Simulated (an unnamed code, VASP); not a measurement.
# Cu in VASP and in the unnamed code

```xyz
1
Lattice="0.0000 1.7804 1.7533 1.7804 0.0000 1.7533 1.7804 1.7804 0.0000" Properties=species:S:1:pos:R:3 pbc="T T T"
Cu    0.0000    0.0000    0.0000
```

Change from the starting cell: strain -0.015 along x and y, -0.030 along z, atoms carried along.

Alike in both runs: task single point; functional r2SCAN; k mesh 22 × 22 × 22; occupations gaussian, width 0.15 eV; no spin polarisation.

```csv
,VASP,unnamed code
version,VASP 6.6.1,unnamed code
potentials or method,"VASP PAW PBE potentials, release 64 (Cu)","scalar-relativistic, plane waves, PAW"
plane-wave cutoff (eV),520,500
valence electrons in the cell,11,19
```

|  | VASP | unnamed code | unnamed code less VASP |
| --- | --- | --- | --- |
| gap on the k mesh at the Fermi level (eV) | none | none | - |
| pressure (GPa) | 5.6 | 5.1 | -0.53 |
| traceless stress, the component that is largest in VASP (GPa) | 0.63 | 0.64 | +0.008 |

VASP's potentials were made for PBE, not for r2SCAN. A gap of «none» marks a metal or a gap that the smearing closes. VASP's potentials hold 11 valence electrons a cell and the unnamed code's 19, so a difference there can come from the potentials and not from the codes.

How long it took:

- unnamed code: 35 s of wall time on 1 thread of an Intel Xeon at 2.5 GHz (Skylake/Cascade Lake), started by `dft run input.yaml --threads 1 --pin off --max-ram 2560MiB --backend cpu --events-out ev --progress --plain --runs-dir out`.

Each run was timed once on a shared host, so it is rough. A run may also have computed things that aren't shown. The unnamed code was a development build.
